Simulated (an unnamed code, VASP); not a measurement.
One calculation of TiO, two programs

```
Ti O
1.0
     2.80356    0.00000    0.00000
    -1.40178    2.42795    0.00000
     0.00000    0.00000    2.81862
Ti O
1 1
Direct
  0.66667 0.33333 0.00000
  0.00000 0.00000 0.50000
```

Alike in both runs: task single point; functional r2SCAN; k mesh 18 × 18 × 14; occupations gaussian, width 0.1 eV; no spin polarisation.

```csv
,VASP,unnamed code
version,VASP 6.6.1,unnamed code
potentials or method,"VASP PAW PBE potentials, release 64 (Ti_sv, O)","scalar-relativistic, plane waves, PAW"
plane-wave cutoff (eV),520,500
valence electrons in the cell,18,18
```

The unnamed code gave:

* gap on the k mesh at the Fermi level (eV): none
* pressure (GPa): 0.0
* traceless stress, the component that is largest in VASP (GPa): -0.01

Which values does VASP return?

gap on the k mesh at the Fermi level (eV): none; pressure (GPa): 1.8; traceless stress, the component that is largest in VASP (GPa): 0.40.

VASP's potentials were made for PBE, not for r2SCAN. A gap of «none» marks a metal or a gap that the smearing closes.

Run times:

|  | VASP | unnamed code |
| --- | --- | --- |
| wall time | not given | 132 s |
| run on | 1 core | 1 thread |
| processor | Intel Xeon Platinum 8375C (Ice Lake) | AMD EPYC (Zen 3) |
| launch command | `mpirun -np 1 vasp_std > vasp.out` | `dft run input.yaml --threads 1 --pin off --max-ram 2560MiB --backend cpu --events-out ev --progress --plain --runs-dir out` |

Each run was timed once on a shared host, so it is rough. A run may also have computed things that aren't shown. The unnamed code was a development build.
